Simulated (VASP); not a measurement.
A run of VASP 6.6.1:

POSCAR

```
Pt
1.0
   -1.5518799051      1.5518799051      1.5518799051
    1.5518799051     -1.5518799051      1.5518799051
    1.5518799051      1.5518799051     -1.5518799051
Pt
1
Direct
    0.0000000000      0.0000000000      0.0000000000
```

File INCAR.step1:

```
ALGO = Normal
EDIFF = 1E-5
ENCUT = 520
GGA = PE
ISIF = 2
ISMEAR = -1
LASPH = True
LREAL = False
LWAVE = True
NBANDS = 11
NELM = 60
PREC = Accurate
SIGMA = 0.05
```

The input INCAR.step2:

```
AEXX = 0.25
ALGO = Normal
EDIFF = 1E-6
ENCUT = 520
GGA = PE
ISIF = 2
ISMEAR = -1
ISTART = 1
LASPH = True
LCHARG = True
LELF = True
LHFCALC = True
LREAL = False
LVHAR = True
LWAVE = False
NBANDS = 11
NELM = 60
PREC = Accurate
PRECFOCK = Normal
SIGMA = 0.05
```

Contents of KPOINTS:

```
k-points
0
Gamma
  8 8 8
```

Potentials or basis: VASP PAW PBE potentials, release 64 (Pt).

Launch:

```bash
$ cat potpaw_PBE.64/Pt/POTCAR > POTCAR
$ cp INCAR.step1 INCAR
$ mpirun -np 1 vasp_std > vasp.out
$ cp INCAR.step2 INCAR
$ mpirun -np 1 vasp_std > vasp.out
```

Hardware: 1 thread of Intel Xeon 8259CL, on a shared host.

Q: How long does it take, and how much memory?

A: Wall time 50 min on 1 thread of Intel Xeon 8259CL, with other jobs on the host, peak memory 0.15 GiB. Counts: k points 29.
